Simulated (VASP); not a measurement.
# MnO2 (P-3m1) in VASP: further runs, part 3 of 3

VASP 6.6.1. Earlier steps stand in the parts before.

### 6 Single point, LDA, collinear spin, ferromagnetic start (11.49 Å³/atom)

This run uses another cell than the first one, of 11.49 Å³/atom.

INCAR

```
ALGO = Normal
EDIFF = 1E-6
ENCUT = 520
ISIF = 2
ISMEAR = -1
ISPIN = 2
LASPH = True
LCHARG = False
LMAXMIX = 4
LORBIT = 11
LREAL = False
LWAVE = False
MAGMOM = 4 0 0
NBANDS = 24
NELM = 150
PREC = Accurate
SIGMA = 0.03
```

KPOINTS

```
k-points
0
Gamma
  11 11 6
```

POSCAR

```
MnO2
1.0
    2.9126037410      0.0000000000      0.0000000000
   -1.4563018705      2.5223888309      0.0000000000
    0.0000000000      0.0000000000      4.6916199912
Mn O
1 2
Direct
    0.0000000000      0.0000000000      0.5000000000
    0.6666666667      0.3333333333      0.2937074300
    0.3333333333      0.6666666667      0.7062925700
```

Potentials or basis: VASP PAW LDA potentials, release 64 (Mn_pv, O).

Launch:

```bash
$ cat potpaw_LDA.64/Mn_pv/POTCAR potpaw_LDA.64/O/POTCAR > POTCAR
$ mpirun -np 1 vasp_std > vasp.out
```

OUTCAR:

```text
EDIFF = 1E-6
   ENCUT = 520
   ISIF = 2
   ISMEAR = -1
   ISPIN = 2
   LASPH = True
   LORBIT = 11
   LREAL = False
   NELM = 150
   PREC = Accurate

 ion  position               nearest neighbor table
   1  0.000  0.000  0.500-   2 1.94   3 1.94   2 1.94   3 1.94   2 1.94   3 1.94
   2  0.667  0.333  0.294-   1 1.94   1 1.94   1 1.94
   3  0.333  0.667  0.706-   1 1.94   1 1.94   1 1.94

  LATTYP: Found a hexagonal cell.
 ALAT       =     2.9126037410
 C/A-ratio  =     1.6107992739

  Lattice vectors:

 A1 = (   2.9126037410,   0.0000000000,   0.0000000000)
 A2 = (  -1.4563018705,   2.5223888309,   0.0000000000)
 A3 = (   0.0000000000,   0.0000000000,   4.6916199912)

Analysis of symmetry for initial positions (statically):
=====================================================================
 Subroutine PRICEL returns:
 Original cell was already a primitive cell.

 Routine SETGRP: Setting up the symmetry group for a
 hexagonal supercell.

 Subroutine GETGRP returns: Found 12 space group operations
 (whereof 12 operations were pure point group operations)
 out of a pool of 24 trial point group operations.

The static configuration has the point symmetry D_3d.

Analysis of symmetry for dynamics (positions and initial velocities):
=====================================================================
 Subroutine PRICEL returns:
 Original cell was already a primitive cell.

 Routine SETGRP: Setting up the symmetry group for a
 hexagonal supercell.

 Subroutine GETGRP returns: Found 12 space group operations
 (whereof 12 operations were pure point group operations)
 out of a pool of 24 trial point group operations.

The dynamic configuration has the point symmetry D_3d.

Analysis of structural, dynamic, and magnetic symmetry:
=====================================================================
 Subroutine PRICEL returns:
 Original cell was already a primitive cell.

 Routine SETGRP: Setting up the symmetry group for a
 hexagonal supercell.

 Subroutine GETGRP returns: Found 12 space group operations
 (whereof 12 operations were pure point group operations)
 out of a pool of 24 trial point group operations.

The overall configuration has the point symmetry D_3d.

 Subroutine INISYM returns: Found 12 space group operations
 (whereof 12 operations are pure point group operations),
 and found     1 'primitive' translations

----------------------------------------------------------------------------------------

                                     Primitive cell

  volume of cell :      34.4680

  direct lattice vectors                    reciprocal lattice vectors
     2.912603741  0.000000000  0.000000000     0.343335410  0.198224791  0.000000000
    -1.456301870  2.522388831  0.000000000     0.000000000  0.396449583  0.000000000
     0.000000000  0.000000000  4.691619991     0.000000000  0.000000000  0.213145993

  length of vectors
     2.912603741  2.912603741  4.691619991     0.396449583  0.396449583  0.213145993

  position of ions in fractional coordinates (direct lattice)
     0.000000000  0.000000000  0.500000000
     0.666666667  0.333333333  0.293707430
     0.333333333  0.666666667  0.706292570

  ion indices of the primitive-cell ions
   primitive index   ion index
[... 69 lines left out ...]
   ISPIN  =      2    spin polarized calculation?
   LNONCOLLINEAR =      F non collinear calculations
   LSORBIT =      F    spin-orbit coupling
   LASPH  =      T    aspherical Exc in radial PAW
   ENCUT  =  520.0 eV  38.22 Ry    6.18 a.u.   5.42  5.42  8.72*2*pi/ulx,y,z
   NELM   =    150;   NELMIN=  2; NELMDL= -5     # of ELM steps
   EDIFF  = 0.1E-05   stopping-criterion for ELM
   LREAL  =      F    real-space projection
   EDIFFG = 0.1E-04   stopping-criterion for IOM
   NSW    =      0    number of steps for IOM
   IBRION =     -1    ionic relax: 0-MD 1-quasi-New 2-CG
   NFREE  =      0    steps in history (QN), initial steepest desc. (CG)
   ISIF   =      2    stress and relaxation
   ISYM   =      2    0-nonsym 1-usesym 2-fastsym
   POTIM  = 0.5000    time-step for ionic-motion
   TEBEG  =    0.0;   TEEND  =   0.0 temperature during run
   PSTRESS=    0.0 pullay stress
   NELECT =      25.0000    total number of electrons
   NUPDOWN=      -1.0000    fix difference up-down
   EMIN   =  10.00;   EMAX   =-10.00  energy-range for DOS
   EFERMI =   0.00;   METHOD = LEGACY
   ISMEAR =    -1;   SIGMA  =   0.03  broadening in eV -4-tet -1-fermi 0-gaus
   EFERMI_NEDOS =   21; number of points for ismear=-14 and -15
   IALGO  =     38    algorithm
   IMIX   =      4    mixing-type and parameters
     AMIX     =   0.40;   BMIX     =  1.00
     AMIX_MAG =   1.60;   BMIX_MAG =  1.00
  volume/ion in A,a.u.               =      11.49        77.53
  Fermi-wavevector in a.u.,A,eV,Ry     =   1.470899  2.779595 29.436787  2.163543
  Thomas-Fermi vector in A             =   2.586100
   LORBIT       =     11    0 simple, 1 ext, 2 COOP (PROOUT), +10 PAW based schemes
   GGA     = CA    functional components
   LHFCALC =     F    Hartree Fock is set to
   AEXX    =    0.0000 exact exchange contribution
   IVDW    =     0    specifies the selected vdW correction
   LEPSILON=     F    determine dielectric tensor
   LRPA    =     F    only Hartree local field effects (RPA)
 spin polarized calculation
  energy-cutoff  :      520.00
  volume of cell :       34.47
 maximum number of plane-waves:       966
 NGX is ok and might be reduce to    24

 number of electron      24.9999996 magnetization       2.9998650

 Free energy of the ion-electron system (eV)
  ---------------------------------------------------
  ext. energy  EPLUGINS =         0.00000000
  ---------------------------------------------------
  free energy    TOTEN  =       -25.96429295 eV

  energy without entropy =      -25.96429093  energy(sigma->0) =      -25.96429194

 E-fermi :   2.6803     XC(G=0): -11.1351

 val. band max:        2.4139865562   @ k =   0.0909  -0.0000   0.5000
 cond. band min:       2.9331511012   @ k =   0.0000   0.0000   0.5000
 fundamental gap:      0.5191645451
 Fermi energy:         2.6802773508

 spin component 1

 k-point     1 :       0.0000    0.0000    0.0000
  band No.  band energies     occupation
      1     -47.4005      1.00000
      2     -47.4005      1.00000
      3     -47.3651      1.00000
      4     -16.6128      1.00000
      5     -14.4396      1.00000
      6      -3.5519      1.00000
[... 637 lines left out ...]
     23      22.3608      0.00000
     24      24.7001      0.00000

 [... further k-points ...]

 spin component 2

 k-point     1 :       0.0000    0.0000    0.0000
  band No.  band energies     occupation
      1     -44.5672      1.00000
      2     -44.5672      1.00000
      3     -44.4052      1.00000
      4     -16.4481      1.00000
      5     -14.3187      1.00000
      6      -2.8328      1.00000
[... 637 lines left out ...]
     23      23.0009      0.00000
     24      24.8280      0.00000

 [... further k-points ...]

------------------------ aborting loop because EDIFF is reached ----------------------------------------

  FORCE on cell =-STRESS in cart. coord.  units (eV):
  Direction    XX          YY          ZZ          XY          YZ          ZX
  --------------------------------------------------------------------------------------
  -------------------------------------------------------------------------------------
  Total       -4.2917728     -4.2917728     -2.6890705      0.0000000      0.0000000      0.0000000
  in kB     -199.4945500   -199.4945500   -124.9961134      0.0000000      0.0000000      0.0000000
  external PRESSURE =    -174.6617378 kB  Pullay stress =       0.0000000 kB

 VOLUME and BASIS-vectors are now :
 -----------------------------------------------------------------------------
  energy-cutoff  :      520.00
  volume of cell :       34.47
      direct lattice vectors                 reciprocal lattice vectors
     2.912603741  0.000000000  0.000000000     0.343335410  0.198224791  0.000000000
    -1.456301870  2.522388831  0.000000000     0.000000000  0.396449583  0.000000000
     0.000000000  0.000000000  4.691619991     0.000000000  0.000000000  0.213145993

 POSITION                                       TOTAL-FORCE (eV/Angst)
 -----------------------------------------------------------------------------------
      0.00000      0.00000      2.34581        -0.000000      0.000000      0.000000
      1.45630      0.84080      1.37796         0.000000      0.000000      1.207368
     -0.00000      1.68159      3.31366        -0.000000     -0.000000     -1.207368
 -----------------------------------------------------------------------------------
    total drift:                               -0.000000      0.000000      0.000000

  FREE ENERGIE OF THE ION-ELECTRON SYSTEM (eV)
  ---------------------------------------------------
  free  energy   TOTEN  =       -25.9642929518 eV

  energy  without entropy=      -25.9642909313  energy(sigma->0) =      -25.96429194

 total charge

# of ion       s       p       d       tot
------------------------------------------
    1        0.336   6.421   4.895  11.651
    2        1.570   3.356   0.000   4.926
    3        1.570   3.356   0.000   4.926
--------------------------------------------------
tot          3.475  13.133   4.895  21.502

 magnetization (x)

# of ion       s       p       d       tot
------------------------------------------
    1        0.029   0.033   2.776   2.838
    2        0.004   0.031   0.000   0.035
    3        0.004   0.031   0.000   0.035
--------------------------------------------------
tot          0.036   0.096   2.776   2.908
```

OSZICAR:

```text
N       E                     dE             d eps       ncg     rms          rms(c)
DAV:   1     0.241025636626E+03    0.24103E+03   -0.14021E+04  8080   0.118E+03
DAV:   2    -0.190522270150E+02   -0.26008E+03   -0.24392E+03  8952   0.357E+02
DAV:   3    -0.335102663834E+02   -0.14458E+02   -0.14382E+02  9304   0.909E+01
DAV:   4    -0.336408020453E+02   -0.13054E+00   -0.13052E+00  8992   0.912E+00
DAV:   5    -0.336423341160E+02   -0.15321E-02   -0.15321E-02  9496   0.947E-01    0.291E+01
DAV:   6    -0.351312504846E+02   -0.14889E+01   -0.11407E+02  9648   0.754E+01    0.454E+01
DAV:   7    -0.271489802777E+02    0.79823E+01   -0.11847E+02  9312   0.782E+01    0.143E+01
DAV:   8    -0.262199569792E+02    0.92902E+00   -0.28378E+00  8792   0.143E+01    0.593E+00
DAV:   9    -0.259648649363E+02    0.25509E+00   -0.10619E+00 11216   0.905E+00    0.211E+00
DAV:  10    -0.259678486516E+02   -0.29837E-02   -0.85878E-02  8664   0.194E+00    0.111E+00
DAV:  11    -0.259642475122E+02    0.36011E-02   -0.69933E-03  8808   0.640E-01    0.447E-01
DAV:  12    -0.259644974029E+02   -0.24989E-03   -0.64322E-04  8664   0.217E-01    0.203E-01
DAV:  13    -0.259642930131E+02    0.20439E-03   -0.92507E-04  9480   0.322E-01    0.499E-02
DAV:  14    -0.259642917457E+02    0.12674E-05   -0.12163E-04  9552   0.102E-01    0.229E-02
DAV:  15    -0.259642933511E+02   -0.16054E-05   -0.83477E-06  7304   0.223E-02    0.135E-02
DAV:  16    -0.259642929518E+02    0.39935E-06   -0.26757E-06  5208   0.185E-02
   1 F= -.25964293E+02 E0= -.25964292E+02  d E =-.202050E-05  mag=     3.0000
```

Run time: 59 s. Hardware: 1 thread of AMD EPYC 9R45 (Zen 5), shared host; peak memory 0.19 GiB.

Results:

```yaml
Free_energy: -25.9643 eV
Pressure: -17.5 GPa
Largest_force: 1.207 eV/Å
Band_gap_on_the_k_mesh: 0.52 eV (least direct gap 0.57 eV)
Net_moment: 3.00 μB per cell
Site_moments: Mn +2.84; O +0.04 μB
Valence_electrons_inside_the_program's_atomic_spheres: Mn 11.65; O 4.93
```

Forces on the atoms (eV/Å):
```
Mn   0.000  0.000  0.000
O    0.000  0.000  1.207
O    0.000  0.000 -1.207
```

Stress tensor (GPa, compression positive):
```
-19.95   0.00   0.00
  0.00 -19.95   0.00
  0.00   0.00 -12.50
```

Caveat: the stress differs along the axes, from -20 to -12 GPa; a cell with one magnetic atom can't hold antiferromagnetic order, which such compounds often take; forces of over 1 eV/Å act on the atoms, so gaps and moduli don't describe the material at rest. A k mesh can miss the band edges.

### 7 Summary

| potentials or basis | cell | cutoff (eV) | gap on the mesh (eV) | pressure (GPa) | moment (μB) | largest force (eV/Å) |
| --- | --- | --- | --- | --- | --- | --- |
| VASP PAW LDA potentials, release 64 (Mn_pv, O) | a = 2.798, b = 2.798, c = 4.507 Å, angles 90.0, 90.0, 120.0°, 3 atoms | 520 | 0.07 | 5.4 | 2.99 | 0.51 |
| VASP PAW LDA potentials, release 64 (Mn_pv, O) | a = 2.857, b = 2.857, c = 4.601 Å, angles 90.0, 90.0, 120.0°, 3 atoms | 520 | 0.31 | -7.9 | 3.00 | 0.46 |
| VASP PAW LDA potentials, release 64 (Mn_sv, O) | a = 2.536, b = 2.536, c = 4.086 Å, angles 90.0, 90.0, 120.0°, 3 atoms | 700 | none | 132.6 | 2.09 | 7.48 |
| VASP PAW LDA potentials, release 64 (Mn_pv, O) | a = 2.913, b = 2.913, c = 4.692 Å, angles 90.0, 90.0, 120.0°, 3 atoms | 520 | 0.52 | -17.5 | 3.00 | 1.21 |

Alike in all rows: task single point; level LDA; spin collinear, ferromagnetic start; k mesh 11 × 11 × 6; smearing fermi-dirac 0.03 eV.

Caveats: a cell with one magnetic atom can't hold antiferromagnetic order, which such compounds often take; forces of over 1 eV/Å act on the atoms, so gaps and moduli don't describe the material at rest (at least some runs); the cell stands under pressure (at least some runs); the cell stands under tension (at least some runs); the stress differs along the axes, from 91 to 154 GPa (at least some runs); semilocal functionals often make such compounds metallic where correlation or magnetic order opens a gap, which also shifts bond lengths (at least some runs); the stress differs along the axes, from -20 to -12 GPa (at least some runs).

Absolute energies hang on the potentials; compare differences alone.
